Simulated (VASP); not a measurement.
Input of a VASP 6.6.1 run:

Contents of INCAR:

```
PREC = Accurate ; ENCUT = 520
EDIFF = 1E-6 ; ISMEAR = 0
SIGMA = 0.15 ; LREAL = False
LASPH = True ; NELM = 80
ALGO = Fast ; ISIF = 2
LWAVE = False ; LCHARG = False
GGA = PS ; NBANDS = 66
KPAR = 4
```

File KPOINTS:

```
Automatic mesh
0
Gamma
  9 9 9
```

File POSCAR:

```
Ge
1.0
    5.1701000000      2.9849586267      2.1870333333
   -5.1701000000      2.9849586267      2.1870333333
    0.0000000000     -5.9699172535      2.1870333333
Ge
8
Direct
    0.7160166262      0.7160166262      0.7160166262
    0.2839833738      0.2839833738      0.2839833738
    0.0302911486      0.7262027915      0.5337905696
    0.5337905696      0.0302911486      0.7262027915
    0.7262027915      0.5337905696      0.0302911486
    0.9697088514      0.2737972085      0.4662094304
    0.4662094304      0.9697088514      0.2737972085
    0.2737972085      0.4662094304      0.9697088514
```

Potentials or basis: VASP PAW PBE potentials, release 64 (Ge_d).

The run is started by

```console
$ cat potpaw_PBE.64/Ge_d/POTCAR > POTCAR
$ mpirun -np 4 vasp_std > vasp.out
```

(1) What does it give for the largest force?

(2) What does it give for the band gap on the k mesh?

## Answers

(1) 0.622 eV/Å.

(2) zero (bands 56 and 57 overlap by 0.62 eV).

Caveat: the cell stands under tension; semilocal functionals underestimate gaps, and a narrow one can read as zero; the PAW data sets were made with another functional, which shifts forces and pressure a little.

Run time: the PBEsol single point behind this (8 atoms in its input) took 12 min (wall time) on 4 MPI ranks of virtual AMD Turin. The host was shared with other jobs.
